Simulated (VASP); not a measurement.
Set up this calculation in VASP 6.6.1, as the native input.

```yaml
Task: relaxation of cell and atoms
Functional: r2SCAN
Potentials_or_basis: VASP PAW PBE potentials, release 64 (Zr_sv, B)
Cutoff: 600 eV
k_mesh: 10 × 10 × 8
Occupations: fermi-dirac, width 0.05 eV
Spin: no spin polarisation
Dipole_correction: no
Further_INCAR_settings: ALGO = Normal; EDIFF = 1e-07; IBRION = 2; EDIFFG = -0.01; NSW = 60; ISIF = 3
```

Crystal: ZrB2.

```
CELL_PARAMETERS angstrom
3.17000 0.00000 0.00000
-1.58500 2.74530 0.00000
0.00000 0.00000 3.53300
ATOMIC_POSITIONS crystal
Zr 0.00000 0.00000 0.00000
B 0.66667 0.33333 0.50000
B 0.33333 0.66667 0.50000
```

One way to write it, as run:

POSCAR

```
ZrB2
1.0
    3.1700000000      0.0000000000      0.0000000000
   -1.5850000000      2.7453005300      0.0000000000
    0.0000000000      0.0000000000      3.5330000000
Zr B
1 2
Direct
    0.0000000000      0.0000000000      0.0000000000
    0.6666666667      0.3333333333      0.5000000000
    0.3333333333      0.6666666667      0.5000000000
```

INCAR.step1

```
SYSTEM = ZrB2
ALGO = Normal
EDIFF = 1E-4
ENCUT = 600
GGA = PE
ISMEAR = -1
LASPH = .TRUE.
LCHARG = .FALSE.
LREAL = .FALSE.
LWAVE = .TRUE.
NELM = 60
PREC = Accurate
SIGMA = 0.05
```

INCAR.step2

```
SYSTEM = ZrB2
ALGO = Normal
EDIFF = 1E-7
EDIFFG = -0.01
ENCUT = 600
IBRION = 2
ISIF = 3
ISMEAR = -1
ISTART = 1
LASPH = .TRUE.
LCHARG = .FALSE.
LMIXTAU = .TRUE.
LREAL = .FALSE.
LWAVE = .FALSE.
METAGGA = R2SCAN
NELM = 60
NSW = 60
PREC = Accurate
SIGMA = 0.05
```

KPOINTS

```
k-points
0
G
  10 10 8
  0 0 0
```

Potentials or basis: VASP PAW PBE potentials, release 64 (Zr_sv, B).

The run is started by

```bash
$ cat potpaw_PBE.64/Zr_sv/POTCAR potpaw_PBE.64/B/POTCAR > POTCAR
$ cp INCAR.step1 INCAR
$ mpirun -np 1 vasp_std > vasp.out
$ cp INCAR.step2 INCAR
$ mpirun -np 1 vasp_std > vasp.out
```

It gave:

```yaml
Relaxed_volume: 10.29 Å³/atom
Relaxed_cell: a = 3.166 Å, b = 3.166 Å, c = 3.555 Å, α = 90.00°, β = 90.00°, γ = 120.00°
Space_group_after_relaxing_to_0.1_Å: P6/mmm (No. 191)
Energy_gained_by_relaxing: 0.5 meV/atom
Ionic_steps: 5
Pressure_after_relaxing: 0.0 GPa
Band_gap_on_the_k_mesh: zero (bands 9 and 10 overlap by 0.93 eV)
```

Caveat: the PAW data sets were made with another functional, which shifts forces and pressure a little.

Wall time 12 min on 1 thread of Intel(R) Xeon(R) Platinum 8375C CPU @ 2.90GHz (Ice Lake), on a shared host, peak memory 0.19 GiB.
